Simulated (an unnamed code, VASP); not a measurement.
One calculation of ScGa3N2, two programs

Contents of INCAR:

```
SYSTEM = ScGa3N2
PREC     = Accurate       ! precision mode
ENCUT    = 600            ! plane-wave cutoff, eV
EDIFF    = 1E-7           ! SCF threshold, eV
ISMEAR   = 0              ! smearing method
SIGMA    = 0.1            ! smearing width, eV
LREAL    = .FALSE.        ! projectors in reciprocal space
LASPH    = .TRUE.         ! aspherical terms in the spheres
NELM     = 60             ! most SCF steps
ALGO     = Normal         ! electronic algorithm
ISIF     = 3              ! what is computed and relaxed
LWAVE    = .FALSE.        ! write WAVECAR
LCHARG   = .FALSE.        ! write CHGCAR
GGA      = PE             ! functional
IBRION   = 2              ! ionic algorithm
NSW      = 90             ! ionic steps
EDIFFG   = -0.04          ! ionic threshold
```

File KPOINTS:

```
regular mesh
0
G
  4 4 4
  0 0 0
```

The input POSCAR:

```
ScGa3N2
1.0
    4.0575474900      0.0000000000      0.0000000000
    0.0000000000      4.0575474900      0.0000000000
    0.0000000000      0.0000000000      7.1113915500
Sc Ga N
1 3 2
Direct
    0.5000000000      0.5000000000      0.6911311100
    0.0000000000      0.5000000000      0.1981890000
    0.5000000000      0.0000000000      0.1981890000
    0.0000000000      0.0000000000      0.8990588900
    0.0000000000      0.5000000000      0.5234104100
    0.5000000000      0.0000000000      0.5234104100
```

Input for the unnamed code:

```yaml
crystal:
  lattice:
    - [4.05754749, 0.0, 0.0]
    - [0.0, 4.05754749, 0.0]
    - [0.0, 0.0, 7.11139155]
  atoms:
    - { symbol: Sc, position: [0.5, 0.5, 0.69113111] }
    - { symbol: Ga, position: [0.0, 0.5, 0.198189] }
    - { symbol: Ga, position: [0.5, 0.0, 0.198189] }
    - { symbol: Ga, position: [0.0, 0.0, 0.89905889] }
    - { symbol: "N", position: [0.0, 0.5, 0.52341041] }
    - { symbol: "N", position: [0.5, 0.0, 0.52341041] }
basis:
  ecutwfc: 420
kpoints:
  mp_grid: { grid: [4, 4, 4] }
hamiltonian:
  xc: pbe
scf:
  occupations: { method: gaussian, width: 0.1 }
  lower_state_search: "off"
output:
  forces: true
  stress: true
  eigenvalues: true
relax:
  adjacent_minimum: "off"
  f_tol: 0.04
  max_steps: 70
  cell: { stress_tol: 0.4 }
```

Alike in both runs: task relaxation of cell and atoms; functional PBE; k mesh 4 × 4 × 4; occupations gaussian, width 0.1 eV; no spin polarisation.

|  | VASP | unnamed code |
| --- | --- | --- |
| version | VASP 6.6.1 | unnamed code |
| potentials or method | VASP PAW PBE potentials, release 64 (Sc_sv, Ga_d, N) | scalar-relativistic, plane waves, PAW |
| plane-wave cutoff (eV) | 600 | 420 |
| valence electrons in the cell | 60 | 60 |

VASP gave:

| Property | Result |
| --- | --- |
| gap on the k mesh at the Fermi level, each at its own relaxed structure (eV) | none |
| relaxed volume (Å³/atom) | 14.57 |
| relaxed length of the cell vector where the two differ most in proportion (Å) | 5.257 |

Task: Which values does the unnamed code return?

Result: gap on the k mesh at the Fermi level, each at its own relaxed structure (eV): none; relaxed volume (Å³/atom): 18.00; relaxed length of the cell vector where the two differ most in proportion (Å): 7.031.

A gap of «none» marks a metal or a gap that the smearing closes. One of these differences is far larger than is usual between the two programs; its cause wasn't traced.

The k mesh is coarse, so the values compare programs but aren't converged. Noted on VASP's run: the volume moved by over 15 %.

How long it took:

|  | unnamed code | VASP |
| --- | --- | --- |
| wall time | 32 s | not given |
| run on | 1 thread | 1 core |
| processor | Intel Xeon 6975P-C (Granite Rapids) | Intel Xeon 6975P-C (Granite Rapids) |
| launch command | `dft run input.yaml --threads 1 --pin off --max-ram 2560MiB --backend cpu --events-out ev --progress --plain --runs-dir out` | `mpirun -np 1 vasp_std > vasp.out` |

Each time is that of a single run on a host shared with other jobs, which can slow it. The unnamed code's time covers its whole relaxation, of 8 steps. The unnamed code was a development build.
